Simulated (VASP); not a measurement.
# Ir (I4/mmm) in VASP: further runs, part 2 of 2

VASP 6.6.1.

### Step 3. Electric field gradients, PBEsol (equal xx and yy strain of +3 %)

Contents of INCAR:

```
ALGO = Normal
EDIFF = 1E-8
ENCUT = 400
GGA = PS
GGA_COMPAT = False
ISIF = 2
ISMEAR = -1
LASPH = True
LCHARG = False
LEFG = True
LREAL = False
LWAVE = False
NBANDS = 10
NELM = 120
PREC = Accurate
SIGMA = 0.05
```

Contents of KPOINTS:

```
k-points
0
Gamma
  15 15 15
```

Contents of POSCAR:

```
Ir
1.0
    0.0000000000      1.9772910000      1.9197000000
    1.9772910000      0.0000000000      1.9197000000
    1.9772910000      1.9772910000      0.0000000000
Ir
1
Direct
    0.0000000000      0.0000000000      0.0000000000
```

Potentials or basis: VASP PAW PBE potentials, release 64 (Ir).

The run is started by

```console
$ cat potpaw_PBE.64/Ir/POTCAR > POTCAR
$ mpirun -np 1 vasp_std > vasp.out
```

OUTCAR:

```text
EDIFF = 1E-8
   ENCUT = 400
   GGA = PS
   ISIF = 2
   ISMEAR = -1
   LASPH = True
   LREAL = False
   NELM = 120
   PREC = Accurate

 ion  position               nearest neighbor table
   1  0.000  0.000  0.000-

  LATTYP: Found a body centered tetragonal cell.
 ALAT       =     2.7963117490
 C/A-ratio  =     1.3730228761

  Lattice vectors:

 A1 = (   0.0000000000,  -1.9772910000,  -1.9197000000)
 A2 = (   0.0000000000,   1.9772910000,  -1.9197000000)
 A3 = (   1.9772910000,   0.0000000000,   1.9197000000)

Analysis of symmetry for initial positions (statically):
=====================================================================
 Subroutine PRICEL returns:
 Original cell was already a primitive cell.

 Routine SETGRP: Setting up the symmetry group for a
 body centered tetragonal supercell.

 Subroutine GETGRP returns: Found 16 space group operations
 (whereof 16 operations were pure point group operations)
 out of a pool of 16 trial point group operations.

The static configuration has the point symmetry D_4h.

Analysis of symmetry for dynamics (positions and initial velocities):
=====================================================================
 Subroutine PRICEL returns:
 Original cell was already a primitive cell.

 Routine SETGRP: Setting up the symmetry group for a
 body centered tetragonal supercell.

 Subroutine GETGRP returns: Found 16 space group operations
 (whereof 16 operations were pure point group operations)
 out of a pool of 16 trial point group operations.

[... 158 lines left out ...]
      4       5.9167      2.00000
      5       7.9126      2.00000
      6       8.3733      2.00000
      7      23.6794      0.00000
      8      28.6026      0.00000
      9      28.6026      0.00000
     10      29.4755      0.00000
[... 287 lines left out ...]
 k-point    24 :       0.2000    0.1333    0.0000
  band No.  band energies     occupation
      1       0.2994      2.00000
      2       4.8517      2.00000
      3       6.3661      2.00000
      4       6.3717      2.00000
      5       7.3924      2.00000
      6       8.4028      2.00000
      7      25.9218      0.00000
      8      26.1774      0.00000
      9      28.7721      0.00000
     10      29.4242      0.00000

 [... further k-points ...]

------------------------ aborting loop because EDIFF is reached ----------------------------------------

  FORCE on cell =-STRESS in cart. coord.  units (eV):
  Direction    XX          YY          ZZ          XY          YZ          ZX
  --------------------------------------------------------------------------------------
  -------------------------------------------------------------------------------------
  Total       -2.2546320     -2.2546320     -1.3681214      0.0000000     -0.0000000      0.0000000
  in kB     -240.6476918   -240.6476918   -146.0261668      0.0000000     -0.0000000      0.0000000
  external PRESSURE =    -209.1071835 kB  Pullay stress =       0.0000000 kB

 VOLUME and BASIS-vectors are now :
 -----------------------------------------------------------------------------
  energy-cutoff  :      400.00
  volume of cell :       15.01
      direct lattice vectors                 reciprocal lattice vectors
     0.000000000  1.977291000  1.919700000    -0.252871226  0.252871226  0.260457363
     1.977291000  0.000000000  1.919700000     0.252871226 -0.252871226  0.260457363
     1.977291000  1.977291000  0.000000000     0.252871226  0.252871226 -0.260457363

 POSITION                                       TOTAL-FORCE (eV/Angst)
 -----------------------------------------------------------------------------------
      0.00000      0.00000      0.00000         0.000000      0.000000      0.000000
 -----------------------------------------------------------------------------------
    total drift:                                0.000000     -0.000000     -0.000000

  FREE ENERGIE OF THE ION-ELECTRON SYSTEM (eV)
  ---------------------------------------------------
  free  energy   TOTEN  =        -9.7553784528 eV

  energy  without entropy=       -9.7465994096  energy(sigma->0) =       -9.75098893

 Electric field gradients (V/A^2)
---------------------------------------------------------------------
 ion       V_xx      V_yy      V_zz      V_xy      V_xz      V_yz
---------------------------------------------------------------------
   1       9.426     9.426   -18.852    -0.000     0.000     0.000
---------------------------------------------------------------------

 Electric field gradients after diagonalization (V/A^2)
 (convention: |V_zz| > |V_xx| > |V_yy|)
----------------------------------------------------------------------
 ion       V_xx      V_yy      V_zz     asymmetry (V_yy - V_xx)/ V_zz
----------------------------------------------------------------------
   1       9.426     9.426   -18.852       0.000
----------------------------------------------------------------------

           NMR quadrupolar parameters

 Cq : quadrupolar parameter    Cq=e*Q*V_zz/h
 eta: asymmetry parameters     (V_yy - V_xx)/ V_zz
 Q  : nuclear electric quadrupole moment in mb (millibarn)
----------------------------------------------------------------------
 ion       Cq(MHz)       eta       Q (mb)
----------------------------------------------------------------------
   1      -0.046       0.000       1.000
----------------------------------------------------------------------
```

stdout:

```text
POSCAR found type information on POSCAR Ir
 POSCAR found :  1 types and       1 ions
 scaLAPACK will be used
 -----------------------------------------------------------------------------
|                                                                             |
|                                                                             |
|     You enforced a specific xc type in the INCAR file but a different       |
|     I HOPE YOU KNOW WHAT YOU ARE DOING!                                     |
|                                                                             |
 -----------------------------------------------------------------------------

 LDA part: xc-table for (Slater+PW92), standard interpolation
 POSCAR, INCAR and KPOINTS ok, starting setup
 FFT: planning ... GRIDC
 FFT: planning ... GRID_SOFT
 FFT: planning ... GRID
 WAVECAR not read
 entering main loop
ion   1
```

Wall time 24 s (1 thread of Intel Xeon (Emerald Rapids), shared host); peak memory 0.14 GiB.

What came out:

- Free energy: -9.7554 eV
- Pressure: -20.9 GPa
- Band gap on the k mesh: zero (an odd number of electrons rules out a gap without spin polarisation)
- Largest electric field gradient by atom: Ir -18.9 V/Å²

Stress tensor (GPa, compression positive):
```
-24.06   0.00   0.00
  0.00 -24.06   0.00
  0.00   0.00 -14.60
```

Levels at points of the mesh, in eV from the Fermi level:
```tsv
k point	band 1	band 2	band 3	band 4	band 5	band 6	band 7	band 8
(0.00, 0.00, 0.00)	-10.59	-3.71	-3.71	-3.36	-1.36	-0.90	14.40	19.33
```

Electric field gradients, principal values (V/Å²):
| atom | least | middle | greatest (by size) |
| --- | --- | --- | --- |
| 1 Ir | 9.426 | 9.426 | -18.852 |

Caveat: the cell differs from its parent crystal (equal xx and yy strain of +3 %); the stress differs along the axes, from -24 to -15 GPa; without QUAD_EFG the Cq values of the log hold for a quadrupole moment of 1 mb, not for the nuclei; the PAW data sets were made with another functional, which shifts forces and pressure a little; spin-orbit coupling is left out, which moves the levels of the heavy elements.
